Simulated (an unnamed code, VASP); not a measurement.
CaSi3N2 in VASP and in the unnamed code

```
CELL_PARAMETERS angstrom
3.77224 0.00000 0.00000
-1.88612 3.26686 0.00000
0.00000 0.00000 7.92327
ATOMIC_POSITIONS crystal
Ca 0.00000 0.00000 0.00000
Si 0.00000 0.00000 0.50000
Si 0.33333 0.66667 0.00000
Si 0.33333 0.66667 0.50000
N 0.66667 0.33333 0.24787
N 0.66667 0.33333 0.75213
```

Change from the starting cell: species swapped into the Eu2Si3Au type (P-6m2, No. 187).

Alike in both runs: task relaxation of cell and atoms; functional PBE; k mesh 6 × 6 × 2; occupations gaussian, width 0.1 eV; no spin polarisation.

|  | VASP | unnamed code |
| --- | --- | --- |
| version | VASP 6.6.1 | unnamed code |
| potentials or method | VASP PAW PBE potentials, release 64 (Ca_sv, Si, N), cutoff 600 eV | scalar-relativistic, plane waves, PAW |
| valence electrons in the cell | 32 | 32 |

The unnamed code gave:

* gap on the k mesh at the Fermi level, each at its own relaxed structure (eV): none
* relaxed volume (Å³/atom): 21.81
* relaxed length of the cell vector where the two differ most in proportion (Å): 5.396

Question: What did VASP give for the same quantities?

Answer: gap on the k mesh at the Fermi level, each at its own relaxed structure (eV): none; relaxed volume (Å³/atom): 20.09; relaxed length of the cell vector where the two differ most in proportion (Å): 5.180.

A gap of «none» marks a metal or a gap that the smearing closes. One of these differences is far larger than is usual between the two programs; its cause wasn't traced.

The k mesh is coarse, so the values compare programs but aren't converged. Noted on VASP's run: the volume moved by over 15 %.

Time and hardware:

- unnamed code: 113 s of wall time on 1 thread of an Intel Xeon at 2.7 GHz, started by `dft run input.yaml --threads 1 --pin off --max-ram 2560MiB --backend cpu --events-out ev --progress --plain --runs-dir out`.

Each time is that of a single run on a host shared with other jobs, which can slow it. The unnamed code's time covers its whole relaxation, of 27 steps. The unnamed code was a development build.
